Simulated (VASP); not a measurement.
# Ge4S in VASP: single point with PBE

Aim: the single point of Ge4S with PBE.

Program: VASP 6.6.1. These are calculated values, not measurements. Logs are shortened: lines on timing, memory, paths and dates and some standing lists are left out, and cuts for length are marked.

## Step 1: The cell of the first run

The typed cell holds 5 atoms: a = 5.729 Å, b = 5.729 Å, c = 4.097 Å, α = 90.00°, β = 90.00°, γ = 120.00°.

The cell was generated, and may not be a known phase.

## Step 2: Single point, PBE

File INCAR:

```
  PREC = Accurate
  ENCUT = 500
  EDIFF = 1E-6
  ISMEAR = 0
  SIGMA = 0.2
  LREAL = False
  LASPH = True
  NELM = 120
  ALGO = Normal
  ISIF = 2
  LWAVE = False
  LCHARG = True
  GGA = PE
  LELF = True
  LVHAR = True
  NBANDS = 39
  GGA_COMPAT = False
```

File KPOINTS:

```
regular mesh
0
Gamma
  4 4 4
```

File POSCAR:

```
Ge4S
1.0
    5.7286900650     -0.0000000031      0.0000000000
   -2.8643450299      4.9611911283      0.0000000000
    0.0000000000      0.0000000000      4.0974665594
Ge S
4 1
Direct
    0.8269359165      0.1730640835      0.9685833781
    0.8269359165      0.6538718330      0.9685833781
    0.3461281670      0.1730640835      0.9685833781
    0.0000000000      0.0000000000      0.4685214999
    0.3333333333      0.6666666667     -0.0314656342
```

Potentials or basis: VASP PAW PBE potentials, release 64 (Ge_d, S).

On the command line:

```console
$ cat potpaw_PBE.64/Ge_d/POTCAR potpaw_PBE.64/S/POTCAR > POTCAR
$ mpirun -np 1 vasp_std > vasp.out
```

OUTCAR:

```text
PREC = Accurate
   ENCUT = 500
   EDIFF = 1E-6
   ISMEAR = 0
   LREAL = False
   LASPH = True
   NELM = 120
   ISIF = 2
   GGA = PE

 ion  position               nearest neighbor table
   1  0.827  0.173  0.969-   4 2.67   4 2.67   3 2.75   2 2.75
   2  0.827  0.654  0.969-   4 2.67   4 2.67   3 2.75   1 2.75
   3  0.346  0.173  0.969-   4 2.67   4 2.67   1 2.75   2 2.75
   4  0.000  0.000  0.469-   3 2.67   1 2.67   2 2.67   3 2.67   1 2.67   2 2.67
   5  0.333  0.667  0.969-

  LATTYP: Found a hexagonal cell.
 ALAT       =     5.7286900650
 C/A-ratio  =     0.7152536641

  Lattice vectors:

 A1 = (   5.7286900650,  -0.0000000031,   0.0000000000)
 A2 = (  -2.8643450299,   4.9611911283,   0.0000000000)
 A3 = (   0.0000000000,   0.0000000000,   4.0974665594)

Analysis of symmetry for initial positions (statically):
=====================================================================
 Subroutine PRICEL returns:
 Original cell was already a primitive cell.

 Routine SETGRP: Setting up the symmetry group for a
 hexagonal supercell.

 Subroutine GETGRP returns: Found  6 space group operations
 (whereof  6 operations were pure point group operations)
 out of a pool of 24 trial point group operations.

The static configuration has the point symmetry C_3v.

Analysis of symmetry for dynamics (positions and initial velocities):
=====================================================================
 Subroutine PRICEL returns:
 Original cell was already a primitive cell.

 Routine SETGRP: Setting up the symmetry group for a
 hexagonal supercell.

 Subroutine GETGRP returns: Found  6 space group operations
 (whereof  6 operations were pure point group operations)
 out of a pool of 24 trial point group operations.

The dynamic configuration has the point symmetry C_3v.

 Subroutine INISYM returns: Found  6 space group operations
 (whereof  6 operations are pure point group operations),
 and found     1 'primitive' translations

----------------------------------------------------------------------------------------

                                     Primitive cell

  volume of cell :     116.4546

  direct lattice vectors                    reciprocal lattice vectors
     5.728690065 -0.000000003  0.000000000     0.174559976  0.100782249  0.000000000
    -2.864345030  4.961191128  0.000000000     0.000000000  0.201564498  0.000000000
     0.000000000  0.000000000  4.097466559     0.000000000  0.000000000  0.244053243

  length of vectors
     5.728690065  5.728690065  4.097466559     0.201564498  0.201564498  0.244053243

  position of ions in fractional coordinates (direct lattice)
     0.826935916  0.173064084  0.968583378
     0.826935916  0.653871833  0.968583378
     0.346128167  0.173064084  0.968583378
     0.000000000  0.000000000  0.468521500
     0.333333333  0.666666667  0.968534366

  ion indices of the primitive-cell ions
   primitive index   ion index
                 1           1
                 2           2
                 3           3
                 4           4
                 5           5

----------------------------------------------------------------------------------------

 KPOINTS: regular mesh

Automatic generation of k-mesh.
 Grid dimensions read from file:
 generate k-points for:    4    4    4

 Generating k-lattice:

  Cartesian coordinates                     Fractional coordinates (reciprocal lattice)
     0.043639994  0.025195562  0.000000000     0.250000000  0.000000000  0.000000000
     0.000000000  0.050391125  0.000000000     0.000000000  0.250000000  0.000000000
     0.000000000  0.000000000  0.061013311     0.000000000  0.000000000  0.250000000

  Length of vectors
     0.050391125  0.050391125  0.061013311

  Shift w.r.t. Gamma in fractional coordinates (k-lattice)
     0.000000000  0.000000000  0.000000000

 Subroutine IBZKPT returns following result:
 ===========================================

 Found     13 irreducible k-points:

 Following reciprocal coordinates:
            Coordinates               Weight
  0.000000  0.000000  0.000000      1.000000
  0.250000  0.000000  0.000000      6.000000
  0.500000  0.000000  0.000000      3.000000
  0.250000  0.250000  0.000000      6.000000
  0.000000  0.000000  0.250000      2.000000
  0.250000  0.000000  0.250000      6.000000
  0.000000  0.250000  0.250000      6.000000
  0.500000  0.000000  0.250000      6.000000
  0.250000  0.250000  0.250000     12.000000
  0.000000  0.000000  0.500000      1.000000
  0.250000  0.000000  0.500000      6.000000
  0.500000  0.000000  0.500000      3.000000
  0.250000  0.250000  0.500000      6.000000
   k-points           NKPTS =     13   k-points in BZ     NKDIM =     13   number of bands    NBANDS=     39
   number of dos      NEDOS =    301   number of ions     NIONS =      5
   total plane-waves  NPLWV =  52920
   dimension x,y,z NGX =    42 NGY =   42 NGZ =   30
   dimension x,y,z NGXF=    84 NGYF=   84 NGZF=   60
   ions per type =               4   1
   NGX,Y,Z   is equivalent  to a cutoff of  12.19, 12.19, 12.17 a.u.
   NGXF,Y,Z  is equivalent  to a cutoff of  24.38, 24.38, 24.34 a.u.
 SYSTEM =  unknown system
   PREC   = accura    normal or accurate (medium, high low for compatibility)
   ISTART =      0    job   : 0-new  1-cont  2-samecut
   ICHARG =      2    charge: 1-file 2-atom 10-const
   ISPIN  =      1    spin polarized calculation?
   LNONCOLLINEAR =      F non collinear calculations
   LSORBIT =      F    spin-orbit coupling
   LASPH  =      T    aspherical Exc in radial PAW
   ENCUT  =  500.0 eV  36.75 Ry    6.06 a.u.  10.44 10.44  7.47*2*pi/ulx,y,z
   NELM   =    120;   NELMIN=  2; NELMDL= -5     # of ELM steps
   EDIFF  = 0.1E-05   stopping-criterion for ELM
   LREAL  =      F    real-space projection
   EDIFFG = 0.1E-04   stopping-criterion for IOM
   NSW    =      0    number of steps for IOM
   IBRION =     -1    ionic relax: 0-MD 1-quasi-New 2-CG
   NFREE  =      0    steps in history (QN), initial steepest desc. (CG)
   ISIF   =      2    stress and relaxation
   ISYM   =      2    0-nonsym 1-usesym 2-fastsym
   POTIM  = 0.5000    time-step for ionic-motion
   TEBEG  =    0.0;   TEEND  =   0.0 temperature during run
   PSTRESS=    0.0 pullay stress
   NELECT =      62.0000    total number of electrons
   NUPDOWN=      -1.0000    fix difference up-down
   EMIN   =  10.00;   EMAX   =-10.00  energy-range for DOS
   EFERMI =   0.00;   METHOD = LEGACY
   ISMEAR =     0;   SIGMA  =   0.20  broadening in eV -4-tet -1-fermi 0-gaus
   EFERMI_NEDOS =   21; number of points for ismear=-14 and -15
   IALGO  =     38    algorithm
   IMIX   =      4    mixing-type and parameters
     AMIX     =   0.40;   BMIX     =  1.00
     AMIX_MAG =   1.60;   BMIX_MAG =  1.00
  volume/ion in A,a.u.               =      23.29       157.17
  Fermi-wavevector in a.u.,A,eV,Ry     =   1.326844  2.507371 23.953257  1.760515
  Thomas-Fermi vector in A             =   2.456200
   LORBIT       =      0    0 simple, 1 ext, 2 COOP (PROOUT), +10 PAW based schemes
   GGA     = PE    functional components
   LHFCALC =     F    Hartree Fock is set to
   AEXX    =    0.0000 exact exchange contribution
   IVDW    =     0    specifies the selected vdW correction
   LEPSILON=     F    determine dielectric tensor
   LRPA    =     F    only Hartree local field effects (RPA)
 non-spin polarized calculation
 Gauss-broadening in eV      SIGMA  =   0.20
  energy-cutoff  :      500.00
  volume of cell :      116.45
 maximum number of plane-waves:      2979
 NGX is ok and might be reduce to    42

 number of electron      61.9999998 magnetization

 Free energy of the ion-electron system (eV)
  ---------------------------------------------------
  ext. energy  EPLUGINS =         0.00000000
  ---------------------------------------------------
  free energy    TOTEN  =       -20.60354650 eV

  energy without entropy =      -20.56866901  energy(sigma->0) =      -20.58610775

 E-fermi :   4.0836     XC(G=0):  -9.7211

 val. band max:        4.0580164709   @ k =   0.2500   0.2500   0.0000
 cond. band min:       4.1362942711   @ k =   0.2500   0.2500   0.2500
 fundamental gap:      0.0782778002
 Fermi energy:         4.0835677640

 k-point     1 :       0.0000    0.0000    0.0000
  band No.  band energies     occupation
      1     -20.6308      2.00000
      2     -20.6097      2.00000
      3     -20.6097      2.00000
      4     -20.5473      2.00000
      5     -20.5473      2.00000
      6     -20.5448      2.00000
[... 31 lines left out ...]
     38       9.2158      0.00000
     39       9.9103      0.00000

 k-point     2 :       0.2500    0.0000    0.0000
  band No.  band energies     occupation
      1     -20.6166      2.00000
      2     -20.6034      2.00000
      3     -20.5903      2.00000
      4     -20.5568      2.00000
      5     -20.5414      2.00000
      6     -20.5330      2.00000
[... 31 lines left out ...]
     38       9.5229      0.00000
     39       9.6939      0.00000

 k-point     3 :       0.5000    0.0000    0.0000
  band No.  band energies     occupation
      1     -20.6091      2.00000
      2     -20.5799      2.00000
      3     -20.5605      2.00000
      4     -20.5587      2.00000
      5     -20.5477      2.00000
      6     -20.5323      2.00000
[... 31 lines left out ...]
     38       8.7680      0.00000
     39      10.5089      0.00000

 k-point     4 :       0.2500    0.2500    0.0000
  band No.  band energies     occupation
      1     -20.5978      2.00000
      2     -20.5915      2.00000
      3     -20.5645      2.00000
      4     -20.5601      2.00000
      5     -20.5465      2.00000
      6     -20.5330      2.00000
[... 31 lines left out ...]
     38       8.3690      0.00000
     39       9.4462      0.00000
[... 292 lines left out ...]
     38       9.6248      0.00000
     39      11.6924      0.00000

 k-point    12 :       0.5000    0.0000    0.5000
  band No.  band energies     occupation
      1     -20.6088      2.00000
      2     -20.5765      2.00000
      3     -20.5611      2.00000
      4     -20.5464      2.00000
      5     -20.5431      2.00000
      6     -20.5317      2.00000
[... 31 lines left out ...]
     38       9.6858      0.00000
     39      10.7930      0.00000

 k-point    13 :       0.2500    0.2500    0.5000
  band No.  band energies     occupation
      1     -20.6002      2.00000
      2     -20.5873      2.00000
      3     -20.5633      2.00000
      4     -20.5453      2.00000
      5     -20.5423      2.00000
      6     -20.5326      2.00000
[... 31 lines left out ...]
     38       9.3270      0.00000
     39       9.6581      0.00000

------------------------ aborting loop because EDIFF is reached ----------------------------------------

  FORCE on cell =-STRESS in cart. coord.  units (eV):
  Direction    XX          YY          ZZ          XY          YZ          ZX
  --------------------------------------------------------------------------------------
  -------------------------------------------------------------------------------------
  Total        0.1215906      0.1215906     -0.0506314     -0.0000000      0.0000000     -0.0000000
  in kB        1.6728385      1.6728385     -0.6965844     -0.0000000      0.0000000     -0.0000000
  external PRESSURE =       0.8830309 kB  Pullay stress =       0.0000000 kB

 VOLUME and BASIS-vectors are now :
 -----------------------------------------------------------------------------
  energy-cutoff  :      500.00
  volume of cell :      116.45
      direct lattice vectors                 reciprocal lattice vectors
     5.728690065 -0.000000003  0.000000000     0.174559976  0.100782249  0.000000000
    -2.864345030  4.961191128  0.000000000     0.000000000  0.201564498  0.000000000
     0.000000000  0.000000000  4.097466559     0.000000000  0.000000000  0.244053243

 POSITION                                       TOTAL-FORCE (eV/Angst)
 -----------------------------------------------------------------------------------
      4.24154      0.85860      3.96874         0.010778     -0.006222     -0.000588
      2.86435      3.24398      3.96874         0.000000      0.012445     -0.000588
      1.48715      0.85860      3.96874        -0.010778     -0.006222     -0.000588
      0.00000      0.00000      1.91975         0.000000      0.000000      0.001385
      0.00000      3.30746      3.96854         0.000000      0.000000      0.000378
 -----------------------------------------------------------------------------------
    total drift:                                0.000001     -0.000001     -0.000834

  FREE ENERGIE OF THE ION-ELECTRON SYSTEM (eV)
  ---------------------------------------------------
  free  energy   TOTEN  =       -20.6035464977 eV

  energy  without entropy=      -20.5686690077  energy(sigma->0) =      -20.58610775
```

Wall time 44 s (1 thread of Intel Xeon 8481C, shared host); peak memory 0.23 GiB.

What came out:

| Quantity | Value |
| --- | --- |
| Free energy | -20.6035 eV |
| Pressure | 0.1 GPa |
| Largest force | 0.012 eV/Å |
| Band gap on the k mesh | zero (bands 31 and 32 overlap by 2.07 eV) |

Forces in eV/Å, atoms in the order of the input:
```
Ge   0.011 -0.006 -0.001
Ge   0.000  0.012 -0.001
Ge  -0.011 -0.006 -0.001
Ge   0.000  0.000  0.001
S    0.000  0.000  0.000
```

Levels at points of the mesh, in eV from the Fermi level:
| k point | band 27 | band 28 | band 29 | band 30 | band 31 | band 32 | band 33 | band 34 | band 35 | band 36 |
| --- | --- | --- | --- | --- | --- | --- | --- | --- | --- | --- |
| (0.00, 0.00, 0.00) | -4.84 | -3.00 | -1.31 | -0.30 | 1.71 | 1.71 | 2.48 | 2.48 | 4.34 | 4.56 |
| (0.50, 0.00, 0.00) | -2.35 | -2.33 | -1.08 | -0.80 | -0.12 | 0.42 | 0.96 | 1.86 | 2.26 | 3.24 |
| (0.00, 0.00, 0.50) | -4.50 | -4.50 | -2.09 | -1.92 | -1.92 | 0.77 | 3.05 | 3.05 | 3.39 | 3.39 |
| (0.50, 0.00, 0.50) | -2.23 | -2.13 | -2.07 | -1.53 | -1.49 | 0.80 | 1.32 | 1.92 | 2.40 | 4.46 |

Caveat: the k points lie up to 0.38 Å⁻¹ apart, too coarse for converged energies and pressures of a metal.

The gap in the log of VASP goes by the Fermi energy; the results here count the filled bands.